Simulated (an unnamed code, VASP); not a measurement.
**One calculation of Te2Mo2Pt, two programs**

```
CELL_PARAMETERS angstrom
7.07561 0.00000 0.00000
0.00000 7.07561 0.00000
0.00000 0.00000 3.90198
ATOMIC_POSITIONS crystal
Te 0.66288 0.16288 0.50000
Te 0.33712 0.83712 0.50000
Te 0.16288 0.33712 0.50000
Te 0.83712 0.66288 0.50000
Mo 0.12818 0.62818 0.00000
Mo 0.87182 0.37182 0.00000
Mo 0.62818 0.87182 0.00000
Mo 0.37182 0.12818 0.00000
Pt 0.00000 0.00000 0.00000
Pt 0.50000 0.50000 0.00000
```

Change from the starting cell: species swapped into the Ce2InCu2 type (P4/mbm, No. 127).

Alike in both runs: functional PBE; k mesh 2 × 2 × 4; occupations gaussian, width 0.2 eV; no spin polarisation.

The unnamed code relaxed the structure, and its values are those at the end. VASP's run is a single point on that final structure, the one shown.

|  | VASP | unnamed code |
| --- | --- | --- |
| version | VASP 6.6.1 | unnamed code |
| potentials or method | VASP PAW PBE potentials, release 64 (Te, Mo_sv, Pt) | scalar-relativistic, plane waves, PAW |
| plane-wave cutoff (eV) | 520 | 420 |
| valence electrons in the cell | 100 | 156 |

|  | VASP | unnamed code | unnamed code less VASP |
| --- | --- | --- | --- |
| gap on the k mesh at the Fermi level (eV) | none | none | - |
| pressure (GPa) | 0.1 | 0.1 | +0.03 |
| rms of the force components (eV/Å) | 0.014 | 0.006 | -0.0073 |

A gap of «none» marks a metal or a gap that the smearing closes. VASP's potentials hold 100 valence electrons a cell and the unnamed code's 156, so a difference there can come from the potentials and not from the codes.

The k mesh is coarse, so the values compare programs but aren't converged. Spin-orbit coupling is off throughout.

Cost of the runs:

|  | unnamed code | VASP |
| --- | --- | --- |
| wall time | 41 s | not given |
| run on | 1 thread | 1 core |
| processor | Intel Xeon 6975P-C (Granite Rapids) | Intel Xeon 8259CL |
| launch command | `dft run input.yaml --threads 1 --pin off --max-ram 2560MiB --backend cpu --events-out ev --progress --plain --runs-dir out` | `mpirun -np 1 vasp_std > vasp.out` |

Each time is that of a single run on a shared host, so it is rough. The unnamed code's time covers its whole relaxation, of 6 steps. The unnamed code was a development build. These times show the scale of the cost.
